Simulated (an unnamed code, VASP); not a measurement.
**Two plane-wave programs on Ni**

The input INCAR:

```
SYSTEM = Ni
PREC = Accurate ; ENCUT = 520
EDIFF = 1E-7 ; ISMEAR = -1
SIGMA = 0.05 ; LREAL = .False.
LASPH = .True. ; NELM = 150
ALGO = Normal ; ISIF = 2
LWAVE = .False. ; LCHARG = .True.
ISPIN = 2 ; MAGMOM = 0.612
LORBIT = 11 ; LMAXMIX = 4
GGA = RP ; LELF = .True.
LVHAR = .True. ; NBANDS = 15
```

Contents of KPOINTS:

```
Automatic mesh
0
Gamma
  18 18 18
  0 0 0
```

POSCAR

```
Ni
1.0
   -1.4327324358      1.4327324358      1.4327324358
    1.4327324358     -1.4327324358      1.4327324358
    1.4327324358      1.4327324358     -1.4327324358
Ni
1
Direct
    0.0000000000      0.0000000000      0.0000000000
```

Input for the unnamed code:

```yaml
crystal:
  lattice:
    - [-1.4327324358, 1.4327324358, 1.4327324358]
    - [1.4327324358, -1.4327324358, 1.4327324358]
    - [1.4327324358, 1.4327324358, -1.4327324358]
  atoms:
    - { symbol: Ni, position: [0.0, 0.0, 0.0], spin: 0.612 }
hamiltonian:
  xc: rpbe
  pseudopotentials:
    kind: paw
    paw:
      Ni: "pseudopotentials/Ni.paw"
basis:
  ecutwfc: 420
  fft_grid_basis: typed
kpoints:
  mp_grid: { grid: [18, 18, 18], shift: [0, 0, 0] }
magnetization:
  spin_polarized: true
scf:
  occupations: { method: fermi_dirac, width: 0.05 }
  lower_state_search: "off"
output:
  stress: true
  write_density: true
  write_potential: true
  elf: true
  volumetric_format: npy
```

Alike in both runs: task single point; functional RPBE; k mesh 18 × 18 × 18; occupations fermi-dirac, width 0.05 eV; collinear spin.

|  | VASP | unnamed code |
| --- | --- | --- |
| version | VASP 6.6.1 | unnamed code |
| potentials or method | VASP PAW PBE potentials, release 64 (Ni) | plane waves (420 eV) with PAW, scalar-relativistic |
| plane-wave cutoff (eV) | 520 | 420 |
| valence electrons in the cell | 10 | 18 |

The unnamed code gave:

* pressure (GPa): -6.1
* net moment per atom (μB): 0.60
* size of the moment on the site where the two differ most (μB): 0.64

Question: Estimate VASP's values.

Answer: Pressure (GPa): -5.9; net moment per atom (μB): 0.59; size of the moment on the site where the two differ most (μB): 0.60.

VASP's potentials were made for PBE, not for RPBE. Site moments also hang on the region over which each program counts them. The functional is the same, so the differences come from potentials, cutoffs and numerics. VASP's potentials hold 10 valence electrons a cell and the unnamed code's 18, so a difference there can come from the potentials and not from the codes.

How long it took:

- unnamed code: 4.8 s of wall time on 2 threads of an Arm Neoverse V2.

Each time is that of a single run on a host shared with other jobs, which can slow it. A time includes anything else that the run computed. The unnamed code was a development build. These times show the scale of the cost.
